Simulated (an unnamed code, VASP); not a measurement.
CaF2 in VASP and in the unnamed code

INCAR

```
  PREC = Accurate
  ENCUT = 600
  EDIFF = 1E-7
  ISMEAR = 0
  SIGMA = 0.01
  LREAL = False
  LASPH = True
  NELM = 120
  ALGO = Normal
  ISIF = 3
  LWAVE = False
  LCHARG = False
  GGA = CA
  IBRION = 2
  NSW = 80
  EDIFFG = -0.001
  GGA_COMPAT = False
  NELMIN = 4
```

Contents of KPOINTS:

```
regular mesh
0
Gamma
  8 8 8
```

File POSCAR:

```
CaF2
1.0
    0.0000000000      2.6630866650      2.6630866650
    2.6630866650      0.0000000000      2.6630866650
    2.6630866650      2.6630866650      0.0000000000
Ca F
1 2
Direct
    0.0000000000      0.0000000000      0.0000000000
    0.2500000000      0.2500000000      0.2500000000
    0.7500000000      0.7500000000      0.7500000000
```

Input for the unnamed code:

```yaml
crystal:
  lattice:
    - [0.0, 2.66308666, 2.66308666]
    - [2.66308666, 0.0, 2.66308666]
    - [2.66308666, 2.66308666, 0.0]
  atoms:
    - { symbol: Ca, position: [0.0, 0.0, 0.0] }
    - { symbol: F, position: [0.25, 0.25, 0.25] }
    - { symbol: F, position: [0.75, 0.75, 0.75] }
basis:
  ecutwfc: 420
kpoints:
  mp_grid: { grid: [8, 8, 8] }
hamiltonian:
  xc: lda
scf:
  occupations: { method: fixed }
output:
  forces: true
  stress: true
  eigenvalues: true
relax:
  adjacent_minimum: "off"
  f_tol: 0.001
  max_steps: 60
  cell: { stress_tol: 0.01 }
```

Alike in both runs: task relaxation of cell and atoms; functional LDA; k mesh 8 × 8 × 8; no spin polarisation.

```csv
,VASP,unnamed code
version,VASP 6.6.1,unnamed code
potentials or method,"VASP PAW LDA potentials, release 64 (Ca_sv, F)","scalar-relativistic, plane waves, PAW"
plane-wave cutoff (eV),600,420
occupations,"gaussian, width 0.01 eV",fixed
valence electrons in the cell,24,24
```

VASP gave:

```
gap on the k mesh at the Fermi level, each at its own relaxed structure (eV)  : 7.33
relaxed volume (Å³/atom)                                                      : 12.65
relaxed length of the cell vector where the two differ most in proportion (Å) : 3.772
```

Q: What did the unnamed code give for the same quantities?

A: gap on the k mesh at the Fermi level, each at its own relaxed structure (eV): 7.38; relaxed volume (Å³/atom): 12.59; relaxed length of the cell vector where the two differ most in proportion (Å): 3.766.

LDA's correlation is that of Perdew and Zunger in VASP and of Perdew and Wang (1992) in the unnamed code.

How long it took:

|  | VASP | unnamed code |
| --- | --- | --- |
| wall time | not given | 1.7 s |
| run on | 1 core | 1 thread |
| processor | Intel Xeon 8259CL | Intel Xeon 6975P-C (Granite Rapids) |
| launch command | `mpirun -np 1 vasp_std > vasp.out` | `dft run input.yaml --threads 1 --pin off --max-ram 3072MiB --backend cpu --events-out ev --progress --plain --runs-dir out` |

Each time is that of a single run on a shared host, so it is rough. The unnamed code's time covers its whole relaxation, of 3 steps. The unnamed code was a development build.
